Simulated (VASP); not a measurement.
# B2AsH2 (Fmmm) in VASP: notebook

The runs below take B2AsH2 through single point, relaxation of cell and atoms, with PBE.

All numbers are computed with VASP 6.6.1; they aren't measurements. Logs are shortened: lines on timing, memory, paths and dates and some standing lists are left out, and cuts for length are marked.

### 1 The cell of the first run

Symmetry: Fmmm, No. 69, orthorhombic system. Conventional cell: a = 3.165 Å, b = 5.548 Å, c = 9.937 Å, α = 90.00°, β = 90.00°, γ = 90.00°. B (site symmetry 222) has 2 B at 1.58 Å and 4 H at 1.66 Å within 2.1 Å. Within 2.2 Å of H (site symmetry mm2) lie 4 B at 1.66 Å and 2 H at 1.81 Å. As (site symmetry mmm) has 10 H at 2.59 to 3.45 Å and 8 B at 2.95 Å and 6 As at 3.17 to 3.19 Å within 3.5 Å.

The cell was generated, and may not be a known phase.

### 2 Single point, PBE

INCAR reads:

```
PREC = Accurate
ENCUT = 520
EDIFF = 1E-6
ISMEAR = 0
SIGMA = 0.1
LREAL = False
LASPH = True
NELM = 100
ALGO = Normal
ISIF = 2
LWAVE = False
LCHARG = True
GGA = PE
LELF = True
LVHAR = True
NBANDS = 14
```

KPOINTS reads:

```
Automatic mesh
0
Gamma
  6 6 6
```

POSCAR reads:

```
B2AsH2
1.0
    0.0000000000      2.7742074112      4.9687208742
    1.5826844576      0.0000000000      4.9687208742
    1.5826844576      2.7742074112      0.0000000000
B H As
2 2 1
Direct
    0.7500000000      0.7500000000      0.7500000000
    0.2500000000      0.2500000000      0.2500000000
    0.2940674569      0.2940674569      0.7059325431
    0.7059325431      0.7059325431      0.2940674569
    0.0000000000      0.0000000000      0.0000000000
```

Potentials or basis: VASP PAW PBE potentials, release 64 (B, H, As).

On the command line:

```
$ cat potpaw_PBE.64/B/POTCAR potpaw_PBE.64/H/POTCAR potpaw_PBE.64/As/POTCAR > POTCAR
$ mpirun -np 1 vasp_std > vasp.out
```

OUTCAR:

```text
PREC = Accurate
   ENCUT = 520
   EDIFF = 1E-6
   ISMEAR = 0
   LREAL = False
   LASPH = True
   NELM = 100
   ISIF = 2
   GGA = PE

 ion  position               nearest neighbor table
   1  0.750  0.750  0.750-   2 1.58   2 1.58
   2  0.250  0.250  0.250-   1 1.58   1 1.58
   3  0.294  0.294  0.706-
   4  0.706  0.706  0.294-
   5  0.000  0.000  0.000-

  LATTYP: Found a face centered orthorhombic cell.
 ALAT       =     3.1653689152
 B/A-ratio  =     1.7528493427
 C/A-ratio  =     3.1394260873

  Lattice vectors:

 A1 = (   0.0000000000,   2.7742074112,   4.9687208742)
 A2 = (   1.5826844576,   0.0000000000,   4.9687208742)
 A3 = (   1.5826844576,   2.7742074112,   0.0000000000)

Analysis of symmetry for initial positions (statically):
=====================================================================
 Subroutine PRICEL returns:
 Original cell was already a primitive cell.

 Routine SETGRP: Setting up the symmetry group for a
 face centered orthorhombic supercell.

 Subroutine GETGRP returns: Found  8 space group operations
 (whereof  8 operations were pure point group operations)
 out of a pool of  8 trial point group operations.

The static configuration has the point symmetry D_2h.

Analysis of symmetry for dynamics (positions and initial velocities):
=====================================================================
 Subroutine PRICEL returns:
 Original cell was already a primitive cell.

 Routine SETGRP: Setting up the symmetry group for a
 face centered orthorhombic supercell.

 Subroutine GETGRP returns: Found  8 space group operations
 (whereof  8 operations were pure point group operations)
 out of a pool of  8 trial point group operations.

The dynamic configuration has the point symmetry D_2h.

 Subroutine INISYM returns: Found  8 space group operations
 (whereof  8 operations are pure point group operations),
 and found     1 'primitive' translations

----------------------------------------------------------------------------------------

                                     Primitive cell

  volume of cell :      43.6323

  direct lattice vectors                    reciprocal lattice vectors
     0.000000000  2.774207411  4.968720874    -0.315918942  0.180231658  0.100629521
     1.582684458  0.000000000  4.968720874     0.315918942 -0.180231658  0.100629521
     1.582684458  2.774207411  0.000000000     0.315918942  0.180231658 -0.100629521

  length of vectors
     5.690730523  5.214698191  3.193918730     0.377378496  0.377378496  0.377378496

  position of ions in fractional coordinates (direct lattice)
     0.750000000  0.750000000  0.750000000
     0.250000000  0.250000000  0.250000000
     0.294067457  0.294067457  0.705932543
     0.705932543  0.705932543  0.294067457
     0.000000000  0.000000000  0.000000000

  ion indices of the primitive-cell ions
   primitive index   ion index
                 1           1
                 2           2
                 3           3
                 4           4
                 5           5

----------------------------------------------------------------------------------------

 KPOINTS: Automatic mesh

Automatic generation of k-mesh.
 Grid dimensions read from file:
 generate k-points for:    6    6    6

 Generating k-lattice:

  Cartesian coordinates                     Fractional coordinates (reciprocal lattice)
    -0.052653157  0.030038610  0.016771587     0.166666667 -0.000000000  0.000000000
     0.052653157 -0.030038610  0.016771587    -0.000000000  0.166666667  0.000000000
     0.052653157  0.030038610 -0.016771587     0.000000000  0.000000000  0.166666667

  Length of vectors
     0.062896416  0.062896416  0.062896416

  Shift w.r.t. Gamma in fractional coordinates (k-lattice)
     0.000000000  0.000000000  0.000000000

 Subroutine IBZKPT returns following result:
 ===========================================

 Found     46 irreducible k-points:

 Following reciprocal coordinates:
            Coordinates               Weight
  0.000000  0.000000  0.000000      1.000000
  0.166667  0.000000  0.000000      8.000000
  0.333333  0.000000  0.000000      8.000000
  0.500000 -0.000000  0.000000      4.000000
  0.166667  0.166667  0.000000      2.000000
  0.333333  0.166667  0.000000      8.000000
[... 16 lines left out ...]
 -0.166667  0.166667  0.166667      8.000000
  0.500000  0.333333  0.166667      4.000000
 [... further k-points ...]
   k-points           NKPTS =     46   k-points in BZ     NKDIM =     46   number of bands    NBANDS=     14
   number of dos      NEDOS =    301   number of ions     NIONS =      5
   total plane-waves  NPLWV =  40320
   dimension x,y,z NGX =    42 NGY =   40 NGZ =   24
   dimension x,y,z NGXF=    84 NGYF=   80 NGZF=   48
   ions per type =               2   2   1
   NGX,Y,Z   is equivalent  to a cutoff of  12.27, 12.75, 12.49 a.u.
   NGXF,Y,Z  is equivalent  to a cutoff of  24.54, 25.50, 24.98 a.u.
 SYSTEM =  unknown system
[... 33 lines left out ...]
   LRPA    =     F    only Hartree local field effects (RPA)
 non-spin polarized calculation
 Gauss-broadening in eV      SIGMA  =   0.10
  energy-cutoff  :      520.00
  volume of cell :       43.63
 maximum number of plane-waves:      1194
   NGX = 21   NGY = 19   NGZ = 11

 number of electron      13.0000000 magnetization

 Free energy of the ion-electron system (eV)
  ---------------------------------------------------
  ext. energy  EPLUGINS =         0.00000000
  ---------------------------------------------------
  free energy    TOTEN  =       -20.36429608 eV

  energy without entropy =      -20.35890849  energy(sigma->0) =      -20.36160228

 E-fermi :   4.9591     XC(G=0): -10.7134

 val. band max:        4.9483728373   @ k =   0.5000  -0.3333   0.1667
 cond. band min:       5.0223994404   @ k =   0.3333  -0.3333   0.1667
 fundamental gap:      0.0740266030
 Fermi energy:         4.9591370566

 k-point     1 :       0.0000    0.0000    0.0000
  band No.  band energies     occupation
      1     -10.0119      2.00000
      2      -5.7594      2.00000
      3      -2.1352      2.00000
      4       0.5370      2.00000
      5       4.7883      1.98429
      6       6.3256      0.00000
      7       8.5605      0.00000
      8       8.8913      0.00000
      9       9.0781      0.00000
     10       9.1997      0.00000
     11       9.4343      0.00000
     12      12.1994      0.00000
     13      12.9911      0.00000
     14      14.5696      0.00000

 k-point     2 :       0.1667    0.0000    0.0000
  band No.  band energies     occupation
      1      -9.5286      2.00000
      2      -5.5145      2.00000
      3      -1.5082      2.00000
      4      -0.2379      2.00000
      5       3.9163      2.00000
      6       4.1642      2.00000
      7       6.0833      0.00000
      8       8.2110      0.00000
      9       8.8305      0.00000
     10      10.1087      0.00000
     11      11.7382      0.00000
     12      12.0705      0.00000
     13      13.4264      0.00000
     14      15.6585      0.00000

 k-point     3 :       0.3333    0.0000    0.0000
  band No.  band energies     occupation
      1      -8.1089      2.00000
      2      -4.7700      2.00000
      3      -2.9650      2.00000
      4       0.5026      2.00000
      5       2.5397      2.00000
      6       2.8265      2.00000
      7       2.9051      2.00000
      8       7.1036      0.00000
      9       7.8363      0.00000
     10       9.7190      0.00000
     11      12.1812      0.00000
     12      13.2215      0.00000
     13      14.1790      0.00000
     14      15.2264      0.00000
[... 324 lines left out ...]
 k-point    23 :      -0.1667    0.1667    0.1667
  band No.  band energies     occupation
      1      -6.9343      2.00000
      2      -3.9970      2.00000
      3      -3.6987      2.00000
      4      -1.1660      2.00000
      5       1.2312      2.00000
      6       2.0965      2.00000
      7       3.8297      2.00000
      8       6.3428      0.00000
      9       8.3982      0.00000
     10       9.4324      0.00000
     11      11.0246      0.00000
     12      14.4720      0.00000
     13      14.7200      0.00000
     14      15.9883      0.00000

 k-point    24 :       0.5000    0.3333    0.1667
  band No.  band energies     occupation
      1      -9.1537      2.00000
      2      -6.7332      2.00000
      3      -0.4617      2.00000
      4       1.0129      2.00000
      5       1.6811      2.00000
      6       5.4537      0.00000
      7       6.3106      0.00000
      8       7.3142      0.00000
      9       8.8064      0.00000
     10       9.9785      0.00000
     11      12.1439      0.00000
     12      12.9144      0.00000
     13      13.2228      0.00000
     14      14.7946      0.00000

 [... further k-points ...]

------------------------ aborting loop because EDIFF is reached ----------------------------------------

  FORCE on cell =-STRESS in cart. coord.  units (eV):
  Direction    XX          YY          ZZ          XY          YZ          ZX
  --------------------------------------------------------------------------------------
  -------------------------------------------------------------------------------------
  Total       -0.0798019      0.0583428     -0.1044625      0.0000000      0.0000000      0.0000000
  in kB       -2.9303264      2.1423476     -3.8358650      0.0000000      0.0000000      0.0000000
  external PRESSURE =      -1.5412813 kB  Pullay stress =       0.0000000 kB

 VOLUME and BASIS-vectors are now :
 -----------------------------------------------------------------------------
  energy-cutoff  :      520.00
  volume of cell :       43.63
      direct lattice vectors                 reciprocal lattice vectors
     0.000000000  2.774207411  4.968720874    -0.315918942  0.180231658  0.100629521
     1.582684458  0.000000000  4.968720874     0.315918942 -0.180231658  0.100629521
     1.582684458  2.774207411  0.000000000     0.315918942  0.180231658 -0.100629521

 POSITION                                       TOTAL-FORCE (eV/Angst)
 -----------------------------------------------------------------------------------
      2.37403      4.16131      7.45308        -0.000000      0.000000     -0.000000
      0.79134      1.38710      2.48436         0.000000     -0.000000     -0.000000
      1.58268      2.77421      2.92228         0.000000     -0.000000     -0.012069
      1.58268      2.77421      7.01516         0.000000     -0.000000      0.012069
      0.00000      0.00000      0.00000         0.000000     -0.000000      0.000000
 -----------------------------------------------------------------------------------
    total drift:                                0.000000     -0.000000     -0.000000

  FREE ENERGIE OF THE ION-ELECTRON SYSTEM (eV)
  ---------------------------------------------------
  free  energy   TOTEN  =       -20.3642960761 eV

  energy  without entropy=      -20.3589084890  energy(sigma->0) =      -20.36160228
```

Wall time 65 s (1 thread of Intel Xeon 8259CL, shared host); peak memory 0.2 GiB.

Results:

| Property | Result |
| --- | --- |
| Free energy | -20.3643 eV |
| Pressure | -0.2 GPa |
| Largest force | 0.012 eV/Å |
| Band gap on the k mesh | zero (an odd number of electrons rules out a gap without spin polarisation) |

Forces in eV/Å, atoms in the order of the input:
```
B    0.000  0.000  0.000
B    0.000  0.000  0.000
H    0.000  0.000 -0.012
H    0.000  0.000  0.012
As   0.000  0.000  0.000
```

Stress tensor (GPa, compression positive):
```
-0.29  0.00  0.00
 0.00  0.21  0.00
 0.00  0.00 -0.38
```

Levels at points of the mesh, in eV from the Fermi level:
| k point | band 3 | band 4 | band 5 | band 6 | band 7 | band 8 | band 9 | band 10 |
| --- | --- | --- | --- | --- | --- | --- | --- | --- |
| (0.00, 0.00, 0.00) | -7.09 | -4.42 | -0.17 | 1.37 | 3.60 | 3.93 | 4.12 | 4.24 |
| (0.50, 0.00, 0.00) | -8.95 | -4.60 | -2.78 | -2.63 | -1.24 | 0.38 | 1.72 | 4.53 |
| (0.50, 0.50, 0.00) | -4.44 | -3.62 | -0.75 | -0.03 | 2.75 | 2.98 | 3.73 | 3.84 |
| (0.50, 0.00, 0.50) | -8.24 | -6.65 | -3.35 | -2.75 | -2.17 | 1.48 | 2.86 | 6.32 |
| (0.00, 0.50, 0.50) | -9.49 | -6.66 | -5.60 | 0.62 | 0.83 | 1.13 | 3.11 | 4.77 |

Caveat: the k points lie up to 0.40 Å⁻¹ apart, too coarse for converged energies and pressures of a metal; an odd number of electrons without spin polarisation forces a metal; a magnetic or distorted state may lie lower.

### 3 Single point, PBE

This run uses another cell than the first one, of 8.98 Å³/atom.

INCAR reads:

```
PREC     = Accurate       # precision mode
ENCUT    = 520            # plane-wave cutoff, eV
EDIFF    = 1E-6           # SCF threshold, eV
ISMEAR   = 0              # smearing method
SIGMA    = 0.1            # smearing width, eV
LREAL    = False          # projectors in reciprocal space
LASPH    = True           # aspherical terms in the spheres
NELM     = 60             # most SCF steps
ALGO     = Normal         # electronic algorithm
ISIF     = 2              # what is computed and relaxed
LWAVE    = False          # write WAVECAR
LCHARG   = False          # write CHGCAR
GGA      = PE             # functional
NBANDS   = 14             # bands
```

KPOINTS reads:

```
Automatic mesh
0
Gamma
  14 14 14
```

POSCAR reads:

```
B2AsH2
1.0
    0.0000000000      2.7835633402      5.1297367123
    1.5720960408      0.0000000000      5.1297367123
    1.5720960408      2.7835633402      0.0000000000
B H As
2 2 1
Direct
    0.7500000000      0.7500000000      0.7500000000
    0.2500000000      0.2500000000      0.2500000000
    0.2921988463      0.2921988463      0.7078011537
    0.7078011537      0.7078011537      0.2921988463
    0.0000000000      0.0000000000      0.0000000000
```

Potentials or basis: VASP PAW PBE potentials, release 64 (B, H, As).

On the command line:

```
$ cat potpaw_PBE.64/B/POTCAR potpaw_PBE.64/H/POTCAR potpaw_PBE.64/As/POTCAR > POTCAR
$ mpirun -np 1 vasp_std > vasp.out
```

Wall time 8.6 min (1 thread of Intel Xeon 8259CL, shared host); peak memory 0.43 GiB.

Results (log left out):

- Free energy: -20.2884 eV
- Pressure: -0.1 GPa
- Band gap on the k mesh: zero (an odd number of electrons rules out a gap without spin polarisation)

Levels at points of the mesh, in eV from the Fermi level:
```csv
k point,band 5,band 6,band 7,band 8,band 9,band 10
"(0.00, 0.00, 0.00)",-0.21,1.27,3.54,4.00,4.02,4.08
"(0.50, 0.00, 0.00)",-2.77,-2.62,-1.33,0.32,1.64,4.10
"(0.50, 0.50, 0.00)",-1.15,-0.11,2.85,3.25,3.64,3.80
"(0.50, 0.00, 0.50)",-3.56,-2.73,-2.09,1.67,3.15,6.03
"(0.00, 0.50, 0.50)",-5.46,0.18,0.81,1.14,2.88,4.70
```

Caveat: an odd number of electrons without spin polarisation forces a metal; a magnetic or distorted state may lie lower.

### 4 Relaxation of cell and atoms, PBE

INCAR reads:

```
  PREC = Accurate
  ENCUT = 600
  EDIFF = 1E-7
  ISMEAR = 0
  SIGMA = 0.1
  LREAL = False
  LASPH = True
  NELM = 60
  ALGO = Normal
  ISIF = 3
  LWAVE = False
  LCHARG = False
  GGA = PE
  IBRION = 2
  NSW = 100
  EDIFFG = -0.01
```

KPOINTS reads:

```
regular mesh
0
Gamma
  14 14 14
```

POSCAR reads:

```
B2AsH2
1.0
    0.0000000000      2.7742074112      4.9687208742
    1.5826844576      0.0000000000      4.9687208742
    1.5826844576      2.7742074112      0.0000000000
B H As
2 2 1
Direct
    0.7500000000      0.7500000000      0.7500000000
    0.2500000000      0.2500000000      0.2500000000
    0.2940674569      0.2940674569      0.7059325431
    0.7059325431      0.7059325431      0.2940674569
    0.0000000000      0.0000000000      0.0000000000
```

On the command line:

```
$ cat potpaw_PBE.64/B/POTCAR potpaw_PBE.64/H/POTCAR potpaw_PBE.64/As/POTCAR > POTCAR
$ mpirun -np 1 vasp_std > vasp.out
```

It took 54 min on 1 thread of Intel Xeon 8259CL, shared host; peak memory 0.48 GiB.

The run converged. Its results:

- Free energy: -20.2915 eV
- Relaxed volume: 8.97 Å³/atom
- Relaxed cell: a = 5.837 Å, b = 5.367 Å, c = 3.194 Å, α = 81.72°, β = 65.49°, γ = 32.79°
- Space group after relaxing (to 0.1 Å): Fmmm (No. 69)
- Energy gained by relaxing: 1.6 meV/atom
- Ionic steps: 13
- Pressure after relaxing: 0.1 GPa
- Band gap on the k mesh: zero (an odd number of electrons rules out a gap without spin polarisation)

Stress tensor (GPa, compression positive):
```
 0.11  0.00  0.00
 0.00  0.06  0.00
 0.00  0.00 -0.02
```

Step by step:
```tsv
step	energy change (eV)	largest force (eV/Å)	pressure (GPa)	volume (Å³)
1	0.0000	0.0195	0.42	43.63
2	-0.0039	0.0058	0.71	43.78
3	-0.0046	0.0050	0.91	43.87
4	-0.0059	0.0172	0.00	44.29
5	-0.0059	0.0185	-0.09	44.34
6	-0.0063	0.0189	-0.07	44.39
7	-0.0073	0.0195	-0.01	44.54
8	-0.0078	0.0135	0.12	44.84
9	-0.0078	0.0157	0.09	44.78
10	-0.0078	0.0128	-0.25	44.90
11	-0.0078	0.0145	-0.05	44.83
12	-0.0079	0.0102	-0.02	44.84
13	-0.0080	0.0005	0.05	44.86
```

Final structure:
```cif
data_structure
_symmetry_space_group_name_H-M 'P 1'
_symmetry_Int_Tables_number 1
_cell_length_a 5.8370
_cell_length_b 5.3672
_cell_length_c 3.1944
_cell_angle_alpha 81.717
_cell_angle_beta 65.493
_cell_angle_gamma 32.790
_cell_volume 44.86
loop_
_atom_site_label
_atom_site_type_symbol
_atom_site_fract_x
_atom_site_fract_y
_atom_site_fract_z
_atom_site_occupancy
B1 B 0.75000 0.75000 0.75000 1
B2 B 0.25000 0.25000 0.25000 1
H1 H 0.29223 0.29223 0.70776 1
H2 H 0.70777 0.70777 0.29223 1
As1 As 0.00000 0.00000 0.00000 1
```

Levels at points of the mesh, in eV from the Fermi level:
| k point | band 5 | band 6 | band 7 | band 8 | band 9 | band 10 |
| --- | --- | --- | --- | --- | --- | --- |
| (0.00, 0.00, 0.00) | -0.20 | 1.27 | 3.56 | 4.01 | 4.04 | 4.09 |
| (0.50, 0.00, 0.00) | -2.77 | -2.61 | -1.33 | 0.32 | 1.65 | 4.10 |
| (0.50, 0.50, 0.00) | -1.16 | -0.10 | 2.86 | 3.26 | 3.66 | 3.81 |
| (0.50, 0.00, 0.50) | -3.56 | -2.73 | -2.09 | 1.67 | 3.15 | 6.04 |
| (0.00, 0.50, 0.50) | -5.46 | 0.17 | 0.81 | 1.15 | 2.87 | 4.69 |

Caveat: an odd number of electrons without spin polarisation forces a metal; a magnetic or distorted state may lie lower.

### 5 Summary

```csv
task,cell,k mesh,cutoff (eV),gap on the mesh (eV),pressure (GPa)
single point,"a = 5.691, b = 5.215, c = 3.194 Å, angles 81.4, 64.9, 33.7°, 5 atoms, atomic positions A",6 × 6 × 6,520,none,-0.2
single point,"a = 5.836, b = 5.365, c = 3.197 Å, angles 81.7, 65.5, 32.8°, 5 atoms, atomic positions B",14 × 14 × 14,520,none,-0.1
relaxation of cell and atoms,"relaxed from a = 5.691, b = 5.215, c = 3.194 Å, angles 81.4, 64.9, 33.7°, 5 atoms, atomic positions A",14 × 14 × 14,600,none,0.1
```

Alike in all rows: level PBE; potentials or basis VASP PAW PBE potentials, release 64 (B, H, As); no spin polarisation; smearing gaussian 0.1 eV.

Caveats: some runs use coarse meshes; an odd number of electrons without spin polarisation forces a metal; a magnetic or distorted state may lie lower.

Absolute energies hang on the potentials; compare differences alone.

The gap in the log of VASP goes by the Fermi energy; the results here count the filled bands.